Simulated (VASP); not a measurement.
The system is ZnS.

```
CELL_PARAMETERS angstrom
3.81100 0.00000 0.00000
-1.90550 3.30042 0.00000
0.00000 0.00000 6.23400
ATOMIC_POSITIONS crystal
Zn 0.33333 0.66667 0.00000
Zn 0.66667 0.33333 0.50000
S 0.33333 0.66667 0.38500
S 0.66667 0.33333 0.88500
```

- Program: VASP 6.6.1
- Task: relaxation of cell and atoms
- Functional: LDA
- Potentials or basis: VASP PAW LDA potentials, release 64 (Zn, S)
- Cutoff: 500 eV
- k mesh: 3 × 3 × 2
- Occupations: gaussian, width 0.01 eV
- Spin: no spin polarisation

At the start: pressure -3.1 GPa; volume 19.60 Å³/atom.

Task: How do energy, volume and symmetry change on relaxing?

Result: Over 9 steps the energy falls by 15.4 meV/atom and the volume is 18.81 Å³/atom (-4.1 %); space group P6_3mc (No. 186, to 0.1 Å) before and after.

The path:
```
step  energy change (eV)  largest force (eV/Å)  pressure (GPa)  volume (Å³)
   1              0.0000                0.3497           -3.06        78.41
   2             -0.0547                0.0968            1.13        74.23
   3             -0.0565                0.1482            0.49        74.81
   4             -0.0597                0.0286            0.03        75.20
   5             -0.0597                0.0239            0.02        75.21
   6             -0.0610                0.0214           -0.10        75.33
   7             -0.0614                0.0181           -0.24        75.45
   8             -0.0616                0.0003            0.11        75.13
   9             -0.0616                0.0055           -0.01        75.22
```

Final structure:
```
Zn S
1.0
     3.76989    0.00000    0.00000
    -1.88494    3.26482    0.00000
     0.00000    0.00000    6.11167
Zn S
2 2
Direct
  0.33333 0.66667 0.00489
  0.66667 0.33333 0.50489
  0.33333 0.66667 0.38011
  0.66667 0.33333 0.88011
```

Caveat: the k points lie up to 0.64 Å⁻¹ apart in the final cell.

Time and hardware: the LDA cell relaxation behind this (4 atoms in its input) took 49 s (wall time) on one MPI rank of Intel Xeon 8481C. The command was `mpirun -np 1 vasp_std > vasp.out`. The host was shared with other jobs.
